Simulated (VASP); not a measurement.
# NiH2Cl (P-6m2) in VASP: relaxation of cell and atoms with PBE

Aim: the relaxation of cell and atoms of NiH2Cl with PBE.

All numbers are computed with VASP 6.6.1; they aren't measurements. Logs are shortened: lines on timing, memory, paths and dates and some standing lists are left out, and cuts for length are marked.

## Step 1: The cell of the first run

The structure is hexagonal, space group P-6m2 (No. 187). The conventional cell has a = 3.353 Å, b = 3.353 Å, c = 4.513 Å, α = 90.00°, β = 90.00°, γ = 120.00°. Ni (site symmetry -6m2) has 6 H at 2.24 Å and 6 Cl at 2.97 Å within 3.0 Å. H (site symmetry 3m) has 3 Ni at 2.24 Å and 3 Cl at 2.24 Å and 2 H at 2.25 to 2.26 Å within 3.0 Å. Within 3.0 Å of Cl (site symmetry -6m2) lie 6 H at 2.24 Å and 6 Ni at 2.97 Å.

The cell was generated, and may not be a known phase.

## Step 2: Relaxation of cell and atoms, PBE, collinear spin, ferromagnetic start

Contents of INCAR:

```
PREC = Accurate
ENCUT = 600
EDIFF = 1E-7
ISMEAR = 0
SIGMA = 0.15
LREAL = False
LASPH = True
NELM = 200
ALGO = Normal
ISIF = 3
LWAVE = False
LCHARG = False
ISPIN = 2
MAGMOM = 2 0 0 0
LORBIT = 11
LMAXMIX = 4
GGA = PE
IBRION = 2
NSW = 36
EDIFFG = -0.08
GGA_COMPAT = False
NELMIN = 4
```

Contents of KPOINTS:

```
regular mesh
0
Gamma
  5 5 3
```

Contents of POSCAR:

```
NiH2Cl
1.0
    3.3529625800      0.0000000000      0.0000000000
   -1.6764812900      2.9037507700      0.0000000000
    0.0000000000      0.0000000000      4.5132739900
Ni H Cl
1 2 1
Direct
    0.3333333300      0.6666666700      0.0000000000
    0.0000000000      0.0000000000      0.7504820200
    0.0000000000      0.0000000000      0.2495179800
    0.6666666700      0.3333333300      0.5000000000
```

Potentials or basis: VASP PAW PBE potentials, release 64 (Ni, H, Cl).

Started as:

```console
cat potpaw_PBE.64/Ni/POTCAR potpaw_PBE.64/H/POTCAR potpaw_PBE.64/Cl/POTCAR > POTCAR
mpirun -np 1 vasp_std > vasp.out
```

OUTCAR:

```text
PREC = Accurate
   ENCUT = 600
   EDIFF = 1E-7
   ISMEAR = 0
   LREAL = False
   LASPH = True
   NELM = 200
   ISIF = 3
   ISPIN = 2
   LORBIT = 11
   GGA = PE
   IBRION = 2
   NSW = 36
   EDIFFG = -0.08
   NELMIN = 4

 ion  position               nearest neighbor table
   1  0.333  0.667  0.000-
   2  0.000  0.000  0.750-
   3  0.000  0.000  0.250-
   4  0.667  0.333  0.500-

  LATTYP: Found a hexagonal cell.
 ALAT       =     3.3529625800
 C/A-ratio  =     1.3460555799

  Lattice vectors:

 A1 = (   3.3529625800,   0.0000000000,   0.0000000000)
 A2 = (  -1.6764812900,   2.9037507700,   0.0000000000)
 A3 = (   0.0000000000,   0.0000000000,   4.5132739900)

Analysis of symmetry for initial positions (statically):
=====================================================================
 Subroutine PRICEL returns:
 Original cell was already a primitive cell.

 Routine SETGRP: Setting up the symmetry group for a
 hexagonal supercell.

 Subroutine GETGRP returns: Found 12 space group operations
 (whereof 12 operations were pure point group operations)
 out of a pool of 24 trial point group operations.

The static configuration has the point symmetry D_3h.

Analysis of symmetry for dynamics (positions and initial velocities):
=====================================================================
 Subroutine PRICEL returns:
 Original cell was already a primitive cell.

 Routine SETGRP: Setting up the symmetry group for a
 hexagonal supercell.

 Subroutine GETGRP returns: Found 12 space group operations
 (whereof 12 operations were pure point group operations)
 out of a pool of 24 trial point group operations.

The dynamic configuration has the point symmetry D_3h.

Analysis of structural, dynamic, and magnetic symmetry:
=====================================================================
 Subroutine PRICEL returns:
 Original cell was already a primitive cell.

 Routine SETGRP: Setting up the symmetry group for a
 hexagonal supercell.

 Subroutine GETGRP returns: Found 12 space group operations
 (whereof 12 operations were pure point group operations)
 out of a pool of 24 trial point group operations.

The overall configuration has the point symmetry D_3h.

 Subroutine INISYM returns: Found 12 space group operations
 (whereof 12 operations are pure point group operations),
 and found     1 'primitive' translations

----------------------------------------------------------------------------------------
[... 102 lines left out ...]
     AMIX_MAG =   1.60;   BMIX_MAG =  1.00
  volume/ion in A,a.u.               =      10.99        74.13
  Fermi-wavevector in a.u.,A,eV,Ry     =   1.237940  2.339367 20.850852  1.532494
  Thomas-Fermi vector in A             =   2.372486
   LORBIT       =     11    0 simple, 1 ext, 2 COOP (PROOUT), +10 PAW based schemes
   GGA     = PE    functional components
   LHFCALC =     F    Hartree Fock is set to
   AEXX    =    0.0000 exact exchange contribution
   IVDW    =     0    specifies the selected vdW correction
   LEPSILON=     F    determine dielectric tensor
   LRPA    =     F    only Hartree local field effects (RPA)
 conjugate gradient relaxation of ions
 spin polarized calculation
 Gauss-broadening in eV      SIGMA  =   0.15
  energy-cutoff  :      600.00
  volume of cell :       43.94
 maximum number of plane-waves:      1483
 NGX is ok and might be reduce to    28

--------------------------------------- Ionic step        1  -------------------------------------------

 number of electron      19.0000000 magnetization       0.5615461

 Free energy of the ion-electron system (eV)
  ---------------------------------------------------
  ext. energy  EPLUGINS =         0.00000000
  ---------------------------------------------------
  free energy    TOTEN  =       -10.56176306 eV

  energy without entropy =      -10.53794089  energy(sigma->0) =      -10.54985197

 E-fermi :   4.0729     XC(G=0): -10.3191

 val. band max:        4.0503098101   @ k =   0.2000   0.0000   0.3333
 cond. band min:       4.1126595420   @ k =   0.2000   0.2000   0.0000
 fundamental gap:      0.0623497319
 Fermi energy:         4.0729487991

 spin component 1

 k-point     1 :       0.0000    0.0000    0.0000
  band No.  band energies     occupation
      1     -12.4625      1.00000
      2      -1.9821      1.00000
      3      -0.9944      1.00000
      4       1.6170      1.00000
      5       1.6170      1.00000
      6       2.9087      1.00000
      7       2.9616      1.00000
      8       2.9616      1.00000
      9       3.1477      1.00000
     10       3.1477      1.00000
     11       6.5911      0.00000
[... 436 lines left out ...]
  FREE ENERGIE OF THE ION-ELECTRON SYSTEM (eV)
  ---------------------------------------------------
  free  energy   TOTEN  =       -11.4999822269 eV

  energy  without entropy=      -11.4739237179  energy(sigma->0) =      -11.48695297

[... ionic steps 4 to 20 ...]

--------------------------------------- Ionic step       21  -------------------------------------------

 number of electron      19.0000003 magnetization      -0.0001500

------------------------ aborting loop because EDIFF is reached ----------------------------------------
[... 75 lines left out ...]
 number of electron      19.0000001 magnetization      -0.0000488

 number of electron      19.0000001 magnetization       0.0000500

 Free energy of the ion-electron system (eV)
  ---------------------------------------------------
  ext. energy  EPLUGINS =         0.00000000
  ---------------------------------------------------
  free energy    TOTEN  =       -12.59808813 eV

  energy without entropy =      -12.53799598  energy(sigma->0) =      -12.56804206

 E-fermi :   4.6114     XC(G=0): -10.4739

 val. band max:        4.6070552112   @ k =   0.4000   0.2000   0.0000
 cond. band min:       4.6201276247   @ k =   0.4000   0.0000   0.3333
 fundamental gap:      0.0130724135
 Fermi energy:         4.6113748761

 spin component 1

 k-point     1 :       0.0000    0.0000    0.0000
  band No.  band energies     occupation
      1     -11.3374      1.00000
      2      -4.4234      1.00000
      3      -0.0292      1.00000
      4       2.4402      1.00000
      5       2.4402      1.00000
      6       3.8650      1.00000
      7       3.8650      1.00000
      8       3.9825      1.00000
      9       3.9825      1.00000
     10       4.0425      1.00000
     11       9.8742      0.00000
[... 358 lines left out ...]
  FREE ENERGIE OF THE ION-ELECTRON SYSTEM (eV)
  ---------------------------------------------------
  free  energy   TOTEN  =       -12.5980881346 eV

  energy  without entropy=      -12.5379959837  energy(sigma->0) =      -12.56804206

 reached required accuracy - stopping structural energy minimisation

 total charge

# of ion       s       p       d       tot
------------------------------------------
    1        0.212   0.205   8.495   8.911
    2        0.533   0.037   0.000   0.570
    3        0.533   0.037   0.000   0.570
    4        1.619   3.459   0.000   5.078
--------------------------------------------------
tot          2.897   3.738   8.495  15.129

 magnetization (x)

# of ion       s       p       d       tot
------------------------------------------
    1        0.000   0.000   0.000   0.000
    2        0.000   0.000   0.000   0.000
    3        0.000   0.000   0.000   0.000
    4        0.000   0.000   0.000   0.000
--------------------------------------------------
tot          0.000   0.000   0.000   0.000
```

It took 8.8 min on 1 thread of AMD EPYC (Zen 3), shared host; peak memory 0.17 GiB.

What came out:

```yaml
Free_energy: -12.5981 eV
Relaxed_volume: 10.19 Å³/atom
Relaxed_cell: a = 3.367 Å, b = 3.367 Å, c = 4.151 Å, α = 90.00°, β = 90.00°, γ = 120.00°
Space_group_after_relaxing_to_0.1_Å: P-6m2 (No. 187)
Pressure_after_relaxing: -0.5 GPa
Largest_force_after_relaxing: 0.076 eV/Å
Net_moment: 0.00 μB per cell
Valence_electrons_inside_the_program's_atomic_spheres: Ni 8.91; H 0.57; Cl 5.08
```

Forces on the atoms (eV/Å):
```
Ni   0.000  0.000  0.000
H    0.000  0.000  0.076
H    0.000  0.000 -0.076
Cl   0.000  0.000  0.000
```

Stress tensor (GPa, compression positive):
```
-0.17  0.00  0.00
 0.00 -0.17  0.00
 0.00  0.00 -1.02
```

Final structure:
```
Ni H Cl
1.0
     3.36706    0.00000    0.00000
    -1.68353    2.91596    0.00000
     0.00000    0.00000    4.15058
Ni H Cl
1 2 1
Direct
  0.33333 0.66667 0.00000
  0.00000 0.00000 0.89795
  0.00000 0.00000 0.10205
  0.66667 0.33333 0.50000
```

Caveat: the k points lie up to 0.50 Å⁻¹ apart in the final cell; the moments typed at the start vanished in this run; the relaxation stopped at a loose force limit of 0.08 eV/Å, so its end isn't a converged minimum.
